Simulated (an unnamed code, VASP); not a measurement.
**Two plane-wave programs on TiO2**

```
Ti O
1.0
    -1.89928    1.89928    4.85127
     1.89928   -1.89928    4.85127
     1.89928    1.89928   -4.85127
Ti O
2 4
Direct
  0.00000 0.00000 0.00000
  0.75000 0.25000 0.50000
  0.20642 0.20642 0.00000
  0.95642 0.45642 0.50000
  0.54358 0.04358 0.50000
  0.79358 0.79358 0.00000
```

Alike in both runs: functional PBE; k mesh 10 × 10 × 10; occupations gaussian, width 0.02 eV; no spin polarisation.

The unnamed code relaxed the structure, and its values are those at the end. VASP's run is a single point on that final structure, the one shown.

```csv
,VASP,unnamed code
version,VASP 6.6.1,unnamed code
potentials or method,"VASP PAW PBE potentials, release 64 (Ti_sv, O)","scalar-relativistic, plane waves, PAW"
plane-wave cutoff (eV),600,420
valence electrons in the cell,48,48
```

VASP gave:

```
gap on the k mesh at the Fermi level (eV) : 2.11
least direct gap on the mesh (eV)         : 2.41
pressure (GPa)                            : 0.5
rms of the force components (eV/Å)        : 0.009
```

Problem. What did the unnamed code give for the same quantities?

Solution. gap on the k mesh at the Fermi level (eV): 2.14; least direct gap on the mesh (eV): 2.43; pressure (GPa): 0.0; rms of the force components (eV/Å): 0.000.

Run times:

- unnamed code: 22 s of wall time on 8 threads of an Intel Xeon Platinum 8259CL (Skylake/Cascade Lake), started by `dft run input.yaml --threads 8 --pin off --max-ram 24576MiB --backend cpu --events-out ev --progress --plain --runs-dir out`.

Each time is that of a single run on a host shared with other jobs, which can slow it. The unnamed code's time covers its whole relaxation, of 7 steps. The unnamed code was a development build.
